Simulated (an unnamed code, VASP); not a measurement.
## NaC4: VASP beside the unnamed code

```
CELL_PARAMETERS angstrom
2.45602 0.00000 0.00000
0.00000 3.33267 0.00000
0.00000 0.00000 4.25395
ATOMIC_POSITIONS crystal
Na 0.00000 0.50000 0.00000
C 0.00000 0.00000 0.33333
C 0.50000 0.00000 0.83333
C 0.50000 0.00000 0.16667
C 0.00000 0.00000 0.66667
```

Alike in both runs: task relaxation of cell and atoms; functional PBE; k mesh 8 × 6 × 4; occupations gaussian, width 0.1 eV; no spin polarisation.

|  | VASP | unnamed code |
| --- | --- | --- |
| version | VASP 6.6.1 | unnamed code |
| potentials or method | VASP PAW PBE potentials, release 64 (Na_pv, C), cutoff 600 eV | scalar-relativistic, plane waves, PAW |
| valence electrons in the cell | 23 | 25 |

The unnamed code gave:

```
gap on the k mesh at the Fermi level, each at its own relaxed structure (eV) : none
relaxed volume (Å³/atom)                                                     : 10.27
relaxed cell length with the largest relative difference (Å)                 : 4.687
```

Question: Which values does VASP return?

Answer: gap on the k mesh at the Fermi level, each at its own relaxed structure (eV): none; relaxed volume (Å³/atom): 9.79; relaxed cell length with the largest relative difference (Å): 4.453.

A gap of «none» marks a metal or a gap that the smearing closes. One of these differences is far larger than is usual between the two programs; its cause wasn't traced. VASP's potentials hold 23 valence electrons a cell and the unnamed code's 25, so a difference there can come from the potentials and not from the codes.

The k mesh is coarse, so the values compare programs but aren't converged. Noted on VASP's run: the volume moved by over 15 %.

How long it took:

|  | VASP | unnamed code |
| --- | --- | --- |
| wall time | not given | 53 s |
| run on | 1 core | 1 thread |
| processor | Intel Xeon Platinum 8488C (Sapphire Rapids) | Arm Neoverse V1 |
| launch command | `mpirun -np 1 vasp_std > vasp.out` | `dft run input.yaml --threads 1 --pin off --max-ram 2048MiB --backend cpu --events-out ev --progress --plain --runs-dir out` |

Each time is that of a single run on a shared host, so it is rough. The unnamed code's time covers its whole relaxation, of 17 steps. The unnamed code was a development build.
